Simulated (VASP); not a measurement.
Set up this calculation in VASP 6.6.1, as the native input.

* Task: single point
* Functional: PBE0
* Potentials or basis: VASP PAW PBE potentials, release 64 (Ru_sv, Al)
* Cutoff: 420 eV
* k mesh: 6 × 6 × 6
* Occupations: fermi-dirac, width 0.05 eV
* Spin: no spin polarisation
* Dipole correction: no
* Grid for exact exchange (PRECFOCK): Normal
* Further INCAR settings: ALGO = Normal; EDIFF = 1e-06; NBANDS = 16
* Share of exact exchange: 0.25

AlRu:

```
CELL_PARAMETERS angstrom
2.99160 0.00000 0.00000
0.00000 2.99160 0.00000
0.00000 0.00000 2.99160
ATOMIC_POSITIONS crystal
Ru 0.50000 0.50000 0.50000
Al 0.00000 0.00000 0.00000
```

One way to write it, as run:

POSCAR

```
AlRu
1.0
    2.9916000000      0.0000000000      0.0000000000
    0.0000000000      2.9916000000      0.0000000000
    0.0000000000      0.0000000000      2.9916000000
Ru Al
1 1
Direct
    0.5000000000      0.5000000000      0.5000000000
    0.0000000000      0.0000000000      0.0000000000
```

INCAR.step1

```
  PREC = Accurate
  ENCUT = 420
  EDIFF = 1E-5
  ISMEAR = -1
  SIGMA = 0.05
  LREAL = False
  LASPH = True
  NELM = 120
  ALGO = Normal
  ISIF = 2
  LWAVE = True
  LCHARG = False
  GGA = PE
  NBANDS = 16
  GGA_COMPAT = False
```

INCAR.step2

```
  PREC = Accurate
  ENCUT = 420
  EDIFF = 1E-6
  ISMEAR = -1
  SIGMA = 0.05
  LREAL = False
  LASPH = True
  NELM = 120
  ALGO = Normal
  ISIF = 2
  LWAVE = False
  LCHARG = False
  GGA = PE
  LHFCALC = True
  AEXX = 0.25
  PRECFOCK = Normal
  ISTART = 1
  NBANDS = 16
  GGA_COMPAT = False
```

KPOINTS

```
Automatic mesh
0
Gamma
  6 6 6
```

Potentials or basis: VASP PAW PBE potentials, release 64 (Ru_sv, Al).

Run with:

```bash
$ cat potpaw_PBE.64/Ru_sv/POTCAR potpaw_PBE.64/Al/POTCAR > POTCAR
$ cp INCAR.step1 INCAR
$ mpirun -np 1 vasp_std > vasp.out
$ cp INCAR.step2 INCAR
$ mpirun -np 1 vasp_std > vasp.out
```

Results of the run:

- Pressure: -5.5 GPa
- Band gap on the k mesh: zero (an odd number of electrons rules out a gap without spin polarisation)

Caveat: the cell stands under tension; the PAW data sets were made with another functional, which shifts forces and pressure a little.

Wall time 8.9 min on 1 thread of Intel(R) Xeon(R) 6975P-C (Granite Rapids) (shared host), peak memory 0.13 GiB.
